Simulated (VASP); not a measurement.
MnS:

```
Mn S
1.0
     0.00000    2.60450    2.60450
     2.60450    0.00000    2.60450
     2.60450    2.60450    0.00000
Mn S
1 1
Direct
  0.00000 0.00000 0.00000
  0.50000 0.50000 0.50000
```

| Quantity | Value |
| --- | --- |
| Program | VASP 6.6.1 |
| Task | relaxation of cell and atoms |
| Functional | LDA |
| Potentials or basis | VASP PAW LDA potentials, release 64 (Mn_sv, S) |
| Cutoff | 680 eV |
| k mesh | 9 × 9 × 9 |
| Occupations | fermi-dirac, width 0.05 eV |
| Spin | collinear spin, ferromagnetic start |
| Starting moments | [4.0, 0.0] μB |
| Hubbard terms | Mn d U = 2.0 eV |

At the start: pressure -6.8 GPa; volume 17.67 Å³/atom.

Question: How do energy, volume and symmetry change on relaxing?

Answer: Over 3 steps the energy falls by 39.0 meV/atom and the volume is 15.92 Å³/atom (-9.9 %); space group Fm-3m (No. 225, to 0.1 Å) before and after; moment 4.68 μB per cell.

Step by step:
```
step  energy change (eV)  largest force (eV/Å)  pressure (GPa)  volume (Å³)
   1              0.0000                0.0000           -6.76        35.33
   2             -0.0777                0.0000            0.44        31.66
   3             -0.0780                0.0000           -0.01        31.84
```

Final structure:
```xyz
2
Lattice="0.0000 2.5157 2.5157 2.5157 0.0000 2.5157 2.5157 2.5157 0.0000" Properties=species:S:1:pos:R:3 pbc="T T T"
Mn    0.0000    0.0000    0.0000
S     2.5157    2.5157    2.5157
```

Caveat: a cell with one magnetic atom can't hold antiferromagnetic order, which such compounds often take.

Time and hardware: the LDA+U cell relaxation behind this (2 atoms in its input) took 2.3 min (wall time) on one MPI rank of Intel Xeon Platinum 8488C (Sapphire Rapids). Command: `mpirun -np 1 vasp_std > vasp.out`. The host was shared, so the time is rough.
